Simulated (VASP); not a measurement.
**Sn: single point with r2SCAN+D4**

Sn:

```
CELL_PARAMETERS angstrom
0.00000 3.27225 3.27225
3.27225 0.00000 3.27225
3.27225 3.27225 0.00000
ATOMIC_POSITIONS crystal
Sn 0.75000 0.75000 0.75000
Sn 0.50000 0.50000 0.50000
```

This isn't the form of Sn at room conditions, which is tetragonal (white tin).

```json
{"Program": "VASP 6.6.1", "Task": "single point", "Functional": "r2SCAN", "Dispersion": "D4", "Potentials or basis": "VASP PAW PBE potentials, release 64 (Sn_d)", "Cutoff": "520 eV", "k mesh": "7 × 7 × 7", "Occupations": "fermi-dirac, width 0.05 eV", "Spin": "no spin polarisation"}
```

```yaml
Pressure: 0.0 GPa
Band_gap_on_the_k_mesh: zero (filled and empty bands touch)
Dispersion_energy_per_atom: -0.110 eV
```

Levels at points of the mesh, in eV from the Fermi level:
```tsv
k point	band 11	band 12	band 13	band 14	band 15	band 16	band 17	band 18
(0.00, 0.00, 0.00)	-10.95	-0.54	0.01	0.01	0.01	2.22	2.22	2.22
```

It took 53 s on 1 thread of Intel(R) Xeon(R) Platinum 8488C (Sapphire Rapids), with other jobs on the host, peak memory 0.21 GiB.

Caveat: the PAW data sets were made with another functional, which shifts forces and pressure a little; spin-orbit coupling is left out, which moves the levels of the heavy elements.
